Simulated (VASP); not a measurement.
VO2: density of states with PBE

The system is VO2.

```
CELL_PARAMETERS angstrom
4.61472 0.00000 0.00000
0.00000 4.61472 0.00000
0.00000 0.00000 2.77494
ATOMIC_POSITIONS crystal
V 0.00000 0.00000 0.00000
V 0.50000 0.50000 0.50000
O 0.29855 0.29855 0.00000
O 0.20145 0.79855 0.50000
O 0.70145 0.70145 0.00000
O 0.79855 0.20145 0.50000
```

* Program: VASP 6.6.1
* Task: density of states
* Functional: PBE
* Potentials or basis: VASP PAW PBE potentials, release 64 (V_sv, O)
* Cutoff: 520 eV
* k mesh: 6 × 6 × 10
* Occupations: gaussian, width 0.05 eV
* Spin: no spin polarisation
* Dipole correction: no
* k mesh for the DOS: 9 × 9 × 15
* Occupations for the DOS: tetrahedron
* Further INCAR settings: ALGO = Normal; EDIFF = 1e-06

The valence electrons inside the program's atomic spheres are V 11.56; O 5.04.

Levels at points of the mesh, in eV from the Fermi level:
| k point | band 21 | band 22 | band 23 | band 24 | band 25 | band 26 | band 27 | band 28 | band 29 | band 30 |
| --- | --- | --- | --- | --- | --- | --- | --- | --- | --- | --- |
| (0.00, 0.00, 0.00) | -2.20 | -2.20 | -2.16 | -1.76 | -0.66 | -0.66 | 0.11 | 0.11 | 0.17 | 1.95 |

Run time: 100 s on 1 thread of Intel(R) Xeon(R) 6975P-C (Granite Rapids), on a shared host, peak memory 0.28 GiB.

Caveat: the run has no spin polarisation; semilocal functionals often make such compounds metallic where correlation or magnetic order opens a gap, which also shifts bond lengths.
